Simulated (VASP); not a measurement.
# InF (zincblende type) (F-43m) in VASP: further runs

Runs on InF (zincblende type). Level: PBEsol. Tasks: single point.

Everything below comes from runs of VASP 6.6.1. Logs are shortened: lines on timing, memory, paths and dates and some standing lists are left out, and cuts for length are marked.

### Step 1. The cell of the first run

It takes space group F-43m (No. 216, cubic). Conventional cell: a = 4.476 Å, b = 4.476 Å, c = 4.476 Å, α = 90.00°, β = 90.00°, γ = 90.00°. In (site symmetry -43m) has 4 F at 1.94 Å within 2.6 Å. Within 2.6 Å of F (site symmetry -43m) lie 4 In at 1.94 Å.

### Step 2. Single point, PBEsol (11.21 Å³/atom)

File INCAR:

```
PREC     = Accurate       # precision mode
ENCUT    = 520            # plane-wave cutoff, eV
EDIFF    = 1E-6           # SCF threshold, eV
ISMEAR   = -1             # smearing method
SIGMA    = 0.08           # smearing width, eV
LREAL    = False          # projectors in reciprocal space
LASPH    = True           # aspherical terms in the spheres
NELM     = 100            # most SCF steps
ALGO     = Normal         # electronic algorithm
ISIF     = 2              # what is computed and relaxed
LWAVE    = False          # write WAVECAR
LCHARG   = False          # write CHGCAR
GGA      = PS             # functional
NBANDS   = 17             # bands
```

File KPOINTS:

```
regular mesh
0
Gamma
  14 14 14
```

File POSCAR:

```
InF
1.0
    0.0000000000      2.2379686186      2.2379686186
    2.2379686186      0.0000000000      2.2379686186
    2.2379686186      2.2379686186      0.0000000000
In F
1 1
Direct
    0.0000000000      0.0000000000      0.0000000000
    0.2500000000      0.2500000000      0.2500000000
```

Potentials or basis: VASP PAW PBE potentials, release 64 (In_d, F).

Command:

```bash
$ cat potpaw_PBE.64/In_d/POTCAR potpaw_PBE.64/F/POTCAR > POTCAR
$ mpirun -np 1 vasp_std > vasp.out
```

OUTCAR:

```text
PREC = Accurate
   ENCUT = 520
   EDIFF = 1E-6
   ISMEAR = -1
   LREAL = False
   LASPH = True
   NELM = 100
   ISIF = 2
   GGA = PS

 ion  position               nearest neighbor table
   1  0.000  0.000  0.000-   2 1.94   2 1.94   2 1.94   2 1.94
   2  0.250  0.250  0.250-   1 1.94   1 1.94   1 1.94   1 1.94

  LATTYP: Found a face centered cubic cell.
 ALAT       =     4.4759372372

  Lattice vectors:

 A1 = (   0.0000000000,   2.2379686186,   2.2379686186)
 A2 = (   2.2379686186,   0.0000000000,   2.2379686186)
 A3 = (   2.2379686186,   2.2379686186,   0.0000000000)

Analysis of symmetry for initial positions (statically):
=====================================================================
 Subroutine PRICEL returns:
 Original cell was already a primitive cell.

 Routine SETGRP: Setting up the symmetry group for a
 face centered cubic supercell.

 Subroutine GETGRP returns: Found 24 space group operations
 (whereof 24 operations were pure point group operations)
 out of a pool of 48 trial point group operations.

The static configuration has the point symmetry T_d .

Analysis of symmetry for dynamics (positions and initial velocities):
=====================================================================
 Subroutine PRICEL returns:
 Original cell was already a primitive cell.

 Routine SETGRP: Setting up the symmetry group for a
 face centered cubic supercell.

 Subroutine GETGRP returns: Found 24 space group operations
 (whereof 24 operations were pure point group operations)
 out of a pool of 48 trial point group operations.

The dynamic configuration has the point symmetry T_d .

 Subroutine INISYM returns: Found 24 space group operations
 (whereof 24 operations are pure point group operations),
 and found     1 'primitive' translations

----------------------------------------------------------------------------------------

                                     Primitive cell

  volume of cell :      22.4177

  direct lattice vectors                    reciprocal lattice vectors
     0.000000000  2.237968619  2.237968619    -0.223416895  0.223416895  0.223416895
     2.237968619  0.000000000  2.237968619     0.223416895 -0.223416895  0.223416895
     2.237968619  2.237968619  0.000000000     0.223416895  0.223416895 -0.223416895
[... 73 lines left out ...]
   NGXF,Y,Z  is equivalent  to a cutoff of  25.21, 25.21, 25.21 a.u.
 SYSTEM =  unknown system
   PREC   = accura    normal or accurate (medium, high low for compatibility)
   ISTART =      0    job   : 0-new  1-cont  2-samecut
   ICHARG =      2    charge: 1-file 2-atom 10-const
   ISPIN  =      1    spin polarized calculation?
   LNONCOLLINEAR =      F non collinear calculations
   LSORBIT =      F    spin-orbit coupling
   LASPH  =      T    aspherical Exc in radial PAW
   ENCUT  =  520.0 eV  38.22 Ry    6.18 a.u.   5.88  5.88  5.88*2*pi/ulx,y,z
   NELM   =    100;   NELMIN=  2; NELMDL= -5     # of ELM steps
   EDIFF  = 0.1E-05   stopping-criterion for ELM
   LREAL  =      F    real-space projection
   EDIFFG = 0.1E-04   stopping-criterion for IOM
   NSW    =      0    number of steps for IOM
   IBRION =     -1    ionic relax: 0-MD 1-quasi-New 2-CG
   NFREE  =      0    steps in history (QN), initial steepest desc. (CG)
   ISIF   =      2    stress and relaxation
   ISYM   =      2    0-nonsym 1-usesym 2-fastsym
   POTIM  = 0.5000    time-step for ionic-motion
   TEBEG  =    0.0;   TEEND  =   0.0 temperature during run
   PSTRESS=    0.0 pullay stress
   NELECT =      20.0000    total number of electrons
   NUPDOWN=      -1.0000    fix difference up-down
   EMIN   =  10.00;   EMAX   =-10.00  energy-range for DOS
   EFERMI =   0.00;   METHOD = LEGACY
   ISMEAR =    -1;   SIGMA  =   0.08  broadening in eV -4-tet -1-fermi 0-gaus
   EFERMI_NEDOS =   21; number of points for ismear=-14 and -15
   IALGO  =     38    algorithm
   IMIX   =      4    mixing-type and parameters
     AMIX     =   0.40;   BMIX     =  1.00
     AMIX_MAG =   1.60;   BMIX_MAG =  1.00
  volume/ion in A,a.u.               =      11.21        75.64
  Fermi-wavevector in a.u.,A,eV,Ry     =   1.575993  2.978194 33.793506  2.483753
  Thomas-Fermi vector in A             =   2.676893
   LORBIT       =      0    0 simple, 1 ext, 2 COOP (PROOUT), +10 PAW based schemes
   GGA     = PS    functional components
   LHFCALC =     F    Hartree Fock is set to
   AEXX    =    0.0000 exact exchange contribution
   IVDW    =     0    specifies the selected vdW correction
   LEPSILON=     F    determine dielectric tensor
   LRPA    =     F    only Hartree local field effects (RPA)
 non-spin polarized calculation
  energy-cutoff  :      520.00
  volume of cell :       22.42
 maximum number of plane-waves:       620
   NGX = 11   NGY = 11   NGZ = 11

 number of electron      20.0000013 magnetization

 Free energy of the ion-electron system (eV)
  ---------------------------------------------------
  ext. energy  EPLUGINS =         0.00000000
  ---------------------------------------------------
  free energy    TOTEN  =        -2.66818830 eV

  energy without entropy =       -2.65698494  energy(sigma->0) =       -2.66258662

 E-fermi :  13.9537     XC(G=0): -12.8052

 val. band max:       13.9496541407   @ k =  -0.4286   0.0714   0.0000
 cond. band min:      13.9900771337   @ k =  -0.3571   0.3571   0.0000
 fundamental gap:      0.0404229930
 Fermi energy:        13.9537443213

 k-point     1 :       0.0000    0.0000    0.0000
  band No.  band energies     occupation
      1     -16.7778      2.00000
      2      -4.0727      2.00000
      3      -4.0727      2.00000
      4      -4.0727      2.00000
      5      -2.5804      2.00000
      6      -2.5804      2.00000
[... 457 lines left out ...]
      4      -3.5653      2.00000
      5      -2.6789      2.00000
      6      -2.4777      2.00000
[... 9 lines left out ...]
     16      30.1647      0.00000
     17      32.7985      0.00000

 [... further k-points ...]
[... 5 lines left out ...]
  --------------------------------------------------------------------------------------
  -------------------------------------------------------------------------------------
  Total       18.1091036     18.1091036     18.1091036     -0.0000000     -0.0000000     -0.0000000
  in kB     1294.2422168   1294.2422168   1294.2422168     -0.0000000     -0.0000000     -0.0000000
  external PRESSURE =    1294.2422168 kB  Pullay stress =       0.0000000 kB

 VOLUME and BASIS-vectors are now :
 -----------------------------------------------------------------------------
  energy-cutoff  :      520.00
  volume of cell :       22.42
      direct lattice vectors                 reciprocal lattice vectors
     0.000000000  2.237968619  2.237968619    -0.223416895  0.223416895  0.223416895
     2.237968619  0.000000000  2.237968619     0.223416895 -0.223416895  0.223416895
     2.237968619  2.237968619  0.000000000     0.223416895  0.223416895 -0.223416895

 POSITION                                       TOTAL-FORCE (eV/Angst)
 -----------------------------------------------------------------------------------
      0.00000      0.00000      0.00000        -0.000000     -0.000000     -0.000000
      1.11898      1.11898      1.11898         0.000000      0.000000      0.000000
 -----------------------------------------------------------------------------------
    total drift:                               -0.000002     -0.000002     -0.000002

  FREE ENERGIE OF THE ION-ELECTRON SYSTEM (eV)
  ---------------------------------------------------
  free  energy   TOTEN  =        -2.6681883041 eV

  energy  without entropy=       -2.6569849448  energy(sigma->0) =       -2.66258662
```

OSZICAR:

```text
N       E                     dE             d eps       ncg     rms          rms(c)
DAV:   1     0.164953474890E+03    0.16495E+03   -0.10405E+04  3692   0.179E+03
DAV:   2     0.717385247153E+01   -0.15778E+03   -0.15141E+03  3661   0.385E+02
DAV:   3    -0.315380436220E+01   -0.10328E+02   -0.10261E+02  4341   0.101E+02
DAV:   4    -0.332620425087E+01   -0.17240E+00   -0.17229E+00  4427   0.124E+01
DAV:   5    -0.333162242024E+01   -0.54182E-02   -0.54176E-02  4897   0.212E+00    0.115E+01
DAV:   6    -0.267371168148E+01    0.65791E+00   -0.18930E+00  4916   0.375E+01    0.688E+00
DAV:   7    -0.267933848779E+01   -0.56268E-02   -0.28547E-01  3758   0.451E+00    0.304E+00
DAV:   8    -0.267006048226E+01    0.92780E-02   -0.23424E-02  4762   0.216E+00    0.597E-01
DAV:   9    -0.266817536468E+01    0.18851E-02   -0.62238E-03  5556   0.196E+00    0.405E-02
DAV:  10    -0.266818662457E+01   -0.11260E-04   -0.46085E-04  5332   0.266E-01    0.140E-02
DAV:  11    -0.266818837511E+01   -0.17505E-05   -0.15381E-05  4358   0.425E-02    0.745E-03
DAV:  12    -0.266818830410E+01    0.71006E-07   -0.48571E-07  2495   0.117E-02
   1 F= -.26681883E+01 E0= -.26625866E+01  d E =-.112034E-01
```

It took 18 s on 1 thread of Intel Xeon 8481C, shared host; peak memory 0.16 GiB.

Results:

```
Free energy            : -2.6682 eV
Pressure               : 129.4 GPa
Band gap on the k mesh : zero (bands 10 and 11 overlap by 0.67 eV)
```

Caveat: the cell stands under pressure; the PAW data sets were made with another functional, which shifts forces and pressure a little; spin-orbit coupling is left out, which moves the levels of the heavy elements.

### Step 3. Single point, PBEsol (23.66 Å³/atom)

This run uses another cell than the first one, of 23.66 Å³/atom.

INCAR is that of step 2.

KPOINTS is that of step 2.

File POSCAR:

```
InF
1.0
    0.0000000000      2.8709415869      2.8709415869
    2.8709415869      0.0000000000      2.8709415869
    2.8709415869      2.8709415869      0.0000000000
In F
1 1
Direct
    0.0000000000      0.0000000000      0.0000000000
    0.2500000000      0.2500000000      0.2500000000
```

Potentials or basis: VASP PAW PBE potentials, release 64 (In_d, F).

Command:

```bash
$ cat potpaw_PBE.64/In_d/POTCAR potpaw_PBE.64/F/POTCAR > POTCAR
$ mpirun -np 1 vasp_std > vasp.out
```

OUTCAR:

```text
PREC = Accurate
   ENCUT = 520
   EDIFF = 1E-6
   ISMEAR = -1
   LREAL = False
   LASPH = True
   NELM = 100
   ISIF = 2
   GGA = PS

 ion  position               nearest neighbor table
   1  0.000  0.000  0.000-   2 2.49   2 2.49   2 2.49   2 2.49
   2  0.250  0.250  0.250-   1 2.49   1 2.49   1 2.49   1 2.49

  LATTYP: Found a face centered cubic cell.
 ALAT       =     5.7418831738

  Lattice vectors:

 A1 = (   0.0000000000,   2.8709415869,   2.8709415869)
 A2 = (   2.8709415869,   0.0000000000,   2.8709415869)
 A3 = (   2.8709415869,   2.8709415869,   0.0000000000)

Analysis of symmetry for initial positions (statically):
=====================================================================
 Subroutine PRICEL returns:
 Original cell was already a primitive cell.

 Routine SETGRP: Setting up the symmetry group for a
 face centered cubic supercell.

 Subroutine GETGRP returns: Found 24 space group operations
 (whereof 24 operations were pure point group operations)
 out of a pool of 48 trial point group operations.

[... 154 lines left out ...]
  ---------------------------------------------------
  ext. energy  EPLUGINS =         0.00000000
  ---------------------------------------------------
  free energy    TOTEN  =        -7.76627815 eV

  energy without entropy =       -7.76625582  energy(sigma->0) =       -7.76626699

 E-fermi :   3.6143     XC(G=0):  -8.7264

 val. band max:        2.9236985379   @ k =   0.5000   0.5000   0.0000
 cond. band min:       4.0913595486   @ k =   0.5000   0.5000   0.0000
 fundamental gap:      1.1676610107
 Fermi energy:         3.6142940988

 k-point     1 :       0.0000    0.0000    0.0000
  band No.  band energies     occupation
      1     -19.9462      2.00000
      2     -10.7285      2.00000
      3     -10.7285      2.00000
      4     -10.7285      2.00000
      5     -10.6464      2.00000
      6     -10.6464      2.00000
[... 457 lines left out ...]
      4     -10.6702      2.00000
      5     -10.6488      2.00000
      6     -10.6330      2.00000
[... 9 lines left out ...]
     16      15.9464      0.00000
     17      16.2511      0.00000

 [... further k-points ...]
[... 5 lines left out ...]
  --------------------------------------------------------------------------------------
  -------------------------------------------------------------------------------------
  Total        0.4369187      0.4369187      0.4369187      0.0000000      0.0000000      0.0000000
  in kB       14.7913614     14.7913614     14.7913614      0.0000000      0.0000000      0.0000000
  external PRESSURE =      14.7913614 kB  Pullay stress =       0.0000000 kB

 VOLUME and BASIS-vectors are now :
 -----------------------------------------------------------------------------
  energy-cutoff  :      520.00
  volume of cell :       47.33
      direct lattice vectors                 reciprocal lattice vectors
     0.000000000  2.870941587  2.870941587    -0.174158890  0.174158890  0.174158890
     2.870941587  0.000000000  2.870941587     0.174158890 -0.174158890  0.174158890
     2.870941587  2.870941587  0.000000000     0.174158890  0.174158890 -0.174158890

 POSITION                                       TOTAL-FORCE (eV/Angst)
 -----------------------------------------------------------------------------------
      0.00000      0.00000      0.00000         0.000000      0.000000      0.000000
      1.43547      1.43547      1.43547        -0.000000     -0.000000     -0.000000
 -----------------------------------------------------------------------------------
    total drift:                               -0.000000     -0.000000     -0.000000

  FREE ENERGIE OF THE ION-ELECTRON SYSTEM (eV)
  ---------------------------------------------------
  free  energy   TOTEN  =        -7.7662781463 eV

  energy  without entropy=       -7.7662558237  energy(sigma->0) =       -7.76626699
```

It took 35 s on 1 thread of Intel Xeon 8481C, shared host; peak memory 0.23 GiB.

Results:

* Free energy: -7.7663 eV
* Pressure: 1.5 GPa
* Band gap on the k mesh: 1.17 eV

Levels at points of the mesh, in eV from the valence-band top:
```tsv
k point	band 7	band 8	band 9	band 10	band 11	band 12	band 13	band 14
(0.00, 0.00, 0.00)	-4.51	-4.34	-4.34	-4.34	6.50	6.50	6.50	10.09
(0.50, 0.00, 0.00)	-6.10	-4.52	-4.52	-1.30	1.57	6.27	6.27	9.44
(0.50, 0.50, 0.00)	-5.94	-4.83	-4.83	0.00	1.17	5.59	5.59	6.24
```

Caveat: the PAW data sets were made with another functional, which shifts forces and pressure a little; spin-orbit coupling is left out, which moves the levels of the heavy elements.

The gap in the log of VASP goes by the Fermi energy; the results here count the filled bands.